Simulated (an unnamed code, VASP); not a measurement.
# Two plane-wave programs on ZnReH

```
Zn Re H
1.0
     2.72063    0.00000    0.00000
     0.00000    2.72063    0.00000
     0.00000    0.00000    5.14909
Zn Re H
1 1 1
Cartesian
  0.0000 0.0000 2.5745
  0.0000 0.0000 0.0000
  1.3603 1.3603 0.0000
```

Alike in both runs: functional PBE; k mesh 16 × 16 × 10; occupations gaussian, width 0.1 eV; collinear spin.

The unnamed code relaxed the structure, and its values are those at the end. VASP's run is a single point on that final structure, the one shown.

|  | VASP | unnamed code |
| --- | --- | --- |
| version | VASP 6.6.1 | unnamed code |
| potentials or method | VASP PAW PBE potentials, release 64 (Zn, Re, H) | scalar-relativistic, plane waves, PAW |
| plane-wave cutoff (eV) | 520 | 420 |
| valence electrons in the cell | 20 | 28 |

|  | VASP | unnamed code | unnamed code less VASP |
| --- | --- | --- | --- |
| gap on the k mesh at the Fermi level (eV) | none | none | - |
| pressure (GPa) | 0.2 | 0.0 | -0.26 |
| net moment per atom (μB) | 0.00 | 0.00 | 0.000 |

A gap of «none» marks a metal or a gap that the smearing closes. VASP's potentials hold 20 valence electrons a cell and the unnamed code's 28, so a difference there can come from the potentials and not from the codes. The unnamed code's warnings: seeded moment not kept.

Spin-orbit coupling is off throughout.

Time and hardware:

|  | unnamed code | VASP |
| --- | --- | --- |
| wall time | 132 s | not given |
| run on | 1 thread | 1 core |
| processor | Arm Neoverse V1 | Intel Xeon 8259CL |
| launch command | `dft run input.yaml --threads 1 --pin off --max-ram 2560MiB --backend cpu --events-out ev --progress --plain --runs-dir out` | `mpirun -np 1 vasp_std > vasp.out` |

Each run was timed once on a shared host, so it is rough. The unnamed code's time covers its whole relaxation, of 4 steps. The unnamed code was a development build.
